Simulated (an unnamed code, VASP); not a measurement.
# Ni2Ge in VASP and in the unnamed code

```
Ni Ge
1.0
     4.01168    0.00000    0.00000
    -2.00584    3.47422    0.00000
     0.00000    0.00000    5.06420
Ni Ge
4 2
Direct
  0.66667 0.33333 0.25000
  0.33333 0.66667 0.75000
  0.00000 0.00000 0.00000
  0.00000 0.00000 0.50000
  0.66667 0.33333 0.75000
  0.33333 0.66667 0.25000
```

Change from the starting cell: equal strain along all axes, cell held, atoms relaxed: +1.0 %.

Alike in both runs: task single point; functional PBEsol; k mesh 12 × 12 × 8; occupations gaussian, width 0.1 eV; no spin polarisation.

|  | VASP | unnamed code |
| --- | --- | --- |
| version | VASP 6.6.1 | unnamed code |
| potentials or method | VASP PAW PBE potentials, release 64 (Ni, Ge_d) | scalar-relativistic, plane waves, PAW |
| plane-wave cutoff (eV) | 520 | 420 |
| valence electrons in the cell | 68 | 100 |

The unnamed code gave:

```
gap on the k mesh at the Fermi level (eV)                     : none
pressure (GPa)                                                : -5.6
traceless stress, the component that is largest in VASP (GPa) : 0.59
```

Task: Which values does VASP return?

Result: gap on the k mesh at the Fermi level (eV): none; pressure (GPa): -5.5; traceless stress, the component that is largest in VASP (GPa): 0.53.

VASP's potentials were made for PBE, not for PBEsol. A gap of «none» marks a metal or a gap that the smearing closes. VASP's potentials hold 68 valence electrons a cell and the unnamed code's 100, so a difference there can come from the potentials and not from the codes.

Time and hardware:

- unnamed code: 22 s of wall time on 1 thread of an Arm Neoverse V2, started by `dft run input.yaml --threads 1 --pin off --max-ram 2560MiB --backend cpu --events-out ev --progress --plain --runs-dir out`.

Each time is that of a single run on a shared host, so it is rough. A time includes anything else that the run computed. The unnamed code was a development build. These times show the scale of the cost.
